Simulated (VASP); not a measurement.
# ZnSe (F-43m) in VASP: further runs

ZnSe is run at these levels: PBEsol; tasks: elastic constants.

All numbers are computed with VASP 6.6.1; they aren't measurements. Logs are shortened: lines on timing, memory, paths and dates and some standing lists are left out, and cuts for length are marked.

## Step 1: The cell of the first run

It takes space group F-43m (No. 216, cubic). Conventional cell: a = 5.417 Å, b = 5.417 Å, c = 5.417 Å, α = 90.00°, β = 90.00°, γ = 90.00°. Within 3.1 Å of Zn (site symmetry -43m) lie 4 Se at 2.35 Å. Within 3.1 Å of Se (site symmetry -43m) lie 4 Zn at 2.35 Å.

## Step 2: Elastic constants, PBEsol

INCAR

```
SYSTEM = ZnSe
ALGO = Normal
EDIFF = 1E-8
ENCUT = 600
GGA = PS
IBRION = 6
ISIF = 3
ISMEAR = 0
LASPH = .TRUE.
LCHARG = .FALSE.
LREAL = .FALSE.
LWAVE = .FALSE.
NBANDS = 16
NELM = 100
NFREE = 2
NSW = 1
POTIM = 0.015
PREC = Accurate
SIGMA = 0.01
```

KPOINTS

```
k-points
0
G
  8 8 8
  0 0 0
```

POSCAR

```
ZnSe
1.0
    0.0000000000      2.7082940149      2.7082940149
    2.7082940149      0.0000000000      2.7082940149
    2.7082940149      2.7082940149      0.0000000000
Zn Se
1 1
Direct
    0.0000000000      0.0000000000      0.0000000000
    0.7500000000      0.7500000000      0.7500000000
```

Potentials or basis: VASP PAW PBE potentials, release 64 (Zn, Se).

Started as:

```sh
$ cat potpaw_PBE.64/Zn/POTCAR potpaw_PBE.64/Se/POTCAR > POTCAR
$ mpirun -np 1 vasp_std > vasp.out
```

OUTCAR:

```text
SYSTEM = ZnSe
   EDIFF = 1E-8
   ENCUT = 600
   GGA = PS
   IBRION = 6
   ISIF = 3
   ISMEAR = 0
   LASPH = .TRUE.
   LREAL = .FALSE.
   NELM = 100
   NFREE = 2
   NSW = 1
   POTIM = 0.015
   PREC = Accurate

 ion  position               nearest neighbor table
   1  0.000  0.000  0.000-   2 2.35   2 2.35   2 2.35   2 2.35
   2  0.750  0.750  0.750-   1 2.35   1 2.35   1 2.35   1 2.35

  LATTYP: Found a face centered cubic cell.
 ALAT       =     5.4165880298

  Lattice vectors:

 A1 = (   0.0000000000,   2.7082940149,   2.7082940149)
 A2 = (   2.7082940149,   0.0000000000,   2.7082940149)
 A3 = (   2.7082940149,   2.7082940149,   0.0000000000)

Analysis of symmetry for initial positions (statically):
=====================================================================
 Subroutine PRICEL returns:
 Original cell was already a primitive cell.

 Routine SETGRP: Setting up the symmetry group for a
 face centered cubic supercell.

 Subroutine GETGRP returns: Found 24 space group operations
 (whereof 24 operations were pure point group operations)
 out of a pool of 48 trial point group operations.

The static configuration has the point symmetry T_d .

Analysis of symmetry for dynamics (positions and initial velocities):
=====================================================================
 Subroutine PRICEL returns:
 Original cell was already a primitive cell.

 Routine SETGRP: Setting up the symmetry group for a
 face centered cubic supercell.

 Subroutine GETGRP returns: Found 24 space group operations
 (whereof 24 operations were pure point group operations)
 out of a pool of 48 trial point group operations.

The dynamic configuration has the point symmetry T_d .

 Subroutine INISYM returns: Found 24 space group operations
 (whereof 24 operations are pure point group operations),
 and found     1 'primitive' translations
[... 339 lines left out ...]
 cond. band min:       4.4928565842   @ k =   0.0000   0.0000   0.0000
 fundamental gap:      1.7221110087
 Fermi energy:         2.8361873051

 k-point     1 :       0.0000    0.0000    0.0000
  band No.  band energies     occupation
      1     -11.5112      2.00000
      2      -4.4191      2.00000
      3      -4.4073      2.00000
      4      -4.3953      2.00000
      5      -3.9003      2.00000
      6      -3.9001      2.00000
[... 433 lines left out ...]
      3      -4.2334      2.00000
      4      -3.9678      2.00000
      5      -3.8924      2.00000
      6      -3.6198      2.00000
[... 8 lines left out ...]
     15      15.8345      0.00000
     16      16.8894      0.00000

 [... further k-points ...]
[... 5 lines left out ...]
  --------------------------------------------------------------------------------------
  -------------------------------------------------------------------------------------
  Total        2.5864216      2.5896428      2.5896428      0.0000000     -0.1618961      0.0000000
  in kB      104.3019610    104.4318609    104.4318609      0.0000000     -6.5287437      0.0000000
  external PRESSURE =     104.3885609 kB  Pullay stress =       0.0000000 kB
[... 17 lines left out ...]
  FREE ENERGIE OF THE ION-ELECTRON SYSTEM (eV)
  ---------------------------------------------------
  free  energy   TOTEN  =        -6.6220365633 eV

  energy  without entropy=       -6.6220365633  energy(sigma->0) =       -6.62203656

 INTERNAL STRAIN TENSORS FROM STRAINED CELLS
 ============================================

 INTERNAL STRAIN TENSOR FOR ION    1 for displacements in x,y,z  (eV/Angst):
          X           Y           Z          XY          YZ          ZX
  --------------------------------------------------------------------------------
  x     0.00000     0.00000     0.00000     0.00000   -10.79973    -0.00000
  y    -0.00000     0.00000    -0.00000    -0.00000     0.00000   -10.79975
  z    -0.00000     0.00000     0.00000   -10.79969     0.00000    -0.00000

 INTERNAL STRAIN TENSORS FROM DISPLACED ATOMS
 ============================================

 INTERNAL STRAIN TENSOR FOR ION    1 for displacements in x,y,z  (eV/Angst):
          X           Y           Z          XY          YZ          ZX
  --------------------------------------------------------------------------------
  x    -0.00000     0.00000     0.00000     0.00000   -10.79661     0.00000
  y     0.00000    -0.00000     0.00000     0.00000     0.00000   -10.79661
  z     0.00000     0.00000    -0.00000   -10.79661     0.00000     0.00000

 INTERNAL STRAIN TENSOR FOR ION    2 for displacements in x,y,z  (eV/Angst):
          X           Y           Z          XY          YZ          ZX
  --------------------------------------------------------------------------------
  x    -0.00000    -0.00000    -0.00000     0.00000    10.79190     0.00000
  y     0.00000    -0.00000     0.00000     0.00000     0.00000    10.79190
  z    -0.00000    -0.00000    -0.00000    10.79190     0.00000     0.00000

 Eigenvectors and eigenvalues of the dynamical matrix
 ----------------------------------------------------

   1 f  =    7.652788 THz    48.083884 2PiTHz  255.269524 cm-1    31.649373 meV
             X         Y         Z           dx          dy          dz
      0.000000  0.000000  0.000000     0.000000    0.739787    0.000000
      4.062441  4.062441  4.062441     0.000000   -0.672841    0.000000
[... 21 lines left out ...]
   6 f/i=    0.002165 THz     0.013603 2PiTHz    0.072218 cm-1     0.008954 meV
             X         Y         Z           dx          dy          dz
      0.000000  0.000000  0.000000     0.000000    0.000000   -0.672841
      4.062441  4.062441  4.062441     0.000000    0.000000   -0.739787

--------------------------------------------------------------------------------------------------------

 ELASTIC MODULI CONTR FROM IONIC RELAXATION (kBar)
 Direction    XX          YY          ZZ          XY          YZ          ZX
 --------------------------------------------------------------------------------
 XX          -0.0000     -0.0000     -0.0000      0.0000      0.0000     -0.0000
 YY          -0.0000     -0.0000     -0.0000      0.0000      0.0000     -0.0000
 ZZ          -0.0000     -0.0000     -0.0000     -0.0000      0.0000     -0.0000
 XY           0.0000      0.0000     -0.0000   -548.2290      0.0000      0.0000
 YZ           0.0000      0.0000      0.0000      0.0000   -548.2290      0.0000
 ZX          -0.0000     -0.0000     -0.0000      0.0000      0.0000   -548.2290
 --------------------------------------------------------------------------------

 TOTAL ELASTIC MODULI (kBar)
 Direction    XX          YY          ZZ          XY          YZ          ZX
 --------------------------------------------------------------------------------
 XX        1191.6427    894.0298    894.0298      0.0000     -0.0000      0.0000
 YY         894.0298   1191.6427    894.0298      0.0000      0.0000     -0.0000
 ZZ         894.0298    894.0298   1191.6427     -0.0000     -0.0000     -0.0000
 XY           0.0000      0.0000     -0.0000    385.1053      0.0000     -0.0000
 YZ          -0.0000      0.0000     -0.0000      0.0000    385.1053      0.0000
 ZX           0.0000     -0.0000     -0.0000     -0.0000      0.0000    385.1053
 --------------------------------------------------------------------------------
```

OSZICAR:

```text
N       E                     dE             d eps       ncg     rms          rms(c)
DAV:   1     0.922137601957E+02    0.92214E+02   -0.96660E+03   928   0.146E+03
DAV:   2    -0.118953862063E+01   -0.93403E+02   -0.87852E+02  1024   0.274E+02
DAV:   3    -0.690144545756E+01   -0.57119E+01   -0.56866E+01  1168   0.645E+01
[... 200 lines left out ...]
DAV:   3    -0.662204384019E+01    0.79340E-04   -0.12194E-04  3768   0.104E-01    0.428E-02
DAV:   4    -0.662203664007E+01    0.72001E-05   -0.32940E-05  3736   0.471E-02    0.797E-03
DAV:   5    -0.662203654642E+01    0.93651E-07   -0.47008E-06  3352   0.184E-02    0.245E-03
DAV:   6    -0.662203656189E+01   -0.15468E-07   -0.20702E-07  4016   0.349E-03    0.912E-04
DAV:   7    -0.662203656332E+01   -0.14309E-08   -0.14442E-08  3336   0.994E-04
  17 F= -.66220366E+01 E0= -.66220366E+01  d E =-.277315E-23
```

stdout:

```text
POSCAR found type information on POSCAR ZnSe
 POSCAR found :  2 types and       2 ions
 scaLAPACK will be used
 -----------------------------------------------------------------------------
|                                                                             |
|                                                                             |
|     You enforced a specific xc type in the INCAR file but a different       |
|     I HOPE YOU KNOW WHAT YOU ARE DOING!                                     |
|                                                                             |
[... 33 lines left out ...]
 Finite differences progress:
 bond charge predicted
 Finite differences progress:
 bond charge predicted
 Finite differences progress:
 bond charge predicted
 Finite differences progress:
 bond charge predicted
 Finite differences progress:
 bond charge predicted
 Finite differences progress:
```

Wall time 11 min (1 thread of Intel Xeon Platinum 8488C (Sapphire Rapids), shared host); peak memory 0.34 GiB.

Results:

| Quantity | Value |
| --- | --- |
| Elastic constants C11, C12, C44 | 130, 100, 39 GPa |
| Voigt bulk modulus | 110 GPa |
| Highest phonon frequency at Γ, LO-TO splitting left out | 255 cm⁻¹ |

Phonon frequencies in cm⁻¹ (negative: imaginary):
| q point | frequencies |
| --- | --- |
| (0.000, 0.000, 0.000) | 0 0 0 255 255 255 |

Elastic tensor in Voigt notation (GPa, in the Cartesian axes of the cell as first typed):
```
130 100 100   0   0   0
100 130 100   0   0   0
100 100 130   0   0   0
  0   0   0  39   0   0
  0   0   0   0  39   0
  0   0   0   0   0  39
```

Clamped-ion elastic tensor (GPa):
```
130 100 100   0   0   0
100 130 100   0   0   0
100 100 130   0   0   0
  0   0   0  93   0   0
  0   0   0   0  93   0
  0   0   0   0   0  93
```

Pressure term: the cell is under a pressure of 10.4 GPa, the mean of the first three numbers on the first "in kB" line of OUTCAR. That line isn't among those quoted here. By the convention of its IBRION = 6 tables, VASP leaves the pressure out of the nine constants of the upper-left block (C11, C12, …, C33). The slopes of stress against strain, which give the moduli and decide stability, include it. So 10.4 GPa was added to those nine, and the others, such as C44, are unchanged. That makes C11 130 GPa in place of 119, and the Voigt bulk modulus 110 GPa in place of 99. The table in the OUTCAR excerpt is as VASP printed it.

Caveat: the cell is under stress, which shifts elastic constants; the PAW data sets were made with another functional, which shifts forces and pressure a little.

## Step 3: Elastic constants, PBEsol

This run uses another cell than the first one, of 20.47 Å³/atom.

INCAR

```
PREC = Accurate
ENCUT = 600
EDIFF = 1E-8
ISMEAR = 0
SIGMA = 0.01
LREAL = F
LASPH = T
NELM = 60
ALGO = Normal
ISIF = 3
LWAVE = F
LCHARG = F
GGA = PS
IBRION = 6
NFREE = 2
POTIM = 0.015
NSW = 1
```

KPOINTS

```
regular mesh
0
Gamma
  8 8 8
```

POSCAR

```
ZnSe
1.0
    0.0000000000      2.7354171582      2.7354171582
    2.7354171582      0.0000000000      2.7354171582
    2.7354171582      2.7354171582      0.0000000000
Zn Se
1 1
Direct
    0.0000000000      0.0000000000      0.0000000000
    0.7500000000      0.7500000000      0.7500000000
```

Potentials or basis: VASP PAW PBE potentials, release 64 (Zn, Se).

Started as:

```sh
$ cat potpaw_PBE.64/Zn/POTCAR potpaw_PBE.64/Se/POTCAR > POTCAR
$ mpirun -np 1 vasp_std > vasp.out
```

Wall time 8.5 min (1 thread of Intel Xeon Platinum 8488C (Sapphire Rapids), shared host); peak memory 0.31 GiB.

The run converged. Its results:

```
Elastic constants C11, C12, C44                         : 118, 86, 40 GPa
Voigt bulk modulus                                      : 97 GPa
Highest phonon frequency at Γ, LO-TO splitting left out : 244 cm⁻¹
```

Phonon frequencies in cm⁻¹ (negative: imaginary):
```csv
q point,frequencies
"(0.000, 0.000, 0.000)",0 0 0 244 244 244
```

Elastic tensor in Voigt notation (GPa, in the Cartesian axes of the cell as first typed):
```
118  86  86   0   0   0
 86 118  86   0   0   0
 86  86 118   0   0   0
  0   0   0  40   0   0
  0   0   0   0  40   0
  0   0   0   0   0  40
```

Clamped-ion elastic tensor (GPa):
```
118  86  86   0   0   0
 86 118  86   0   0   0
 86  86 118   0   0   0
  0   0   0  84   0   0
  0   0   0   0  84   0
  0   0   0   0   0  84
```

Pressure term: here the cell is under a pressure of 7.3 GPa, so 7.3 GPa was added to the nine constants of the upper-left block (C11, C12, …, C33). That makes C11 118 GPa in place of 111, and the Voigt bulk modulus 97 GPa in place of 89.

Caveat: the cell is under stress, which shifts elastic constants; the PAW data sets were made with another functional, which shifts forces and pressure a little.
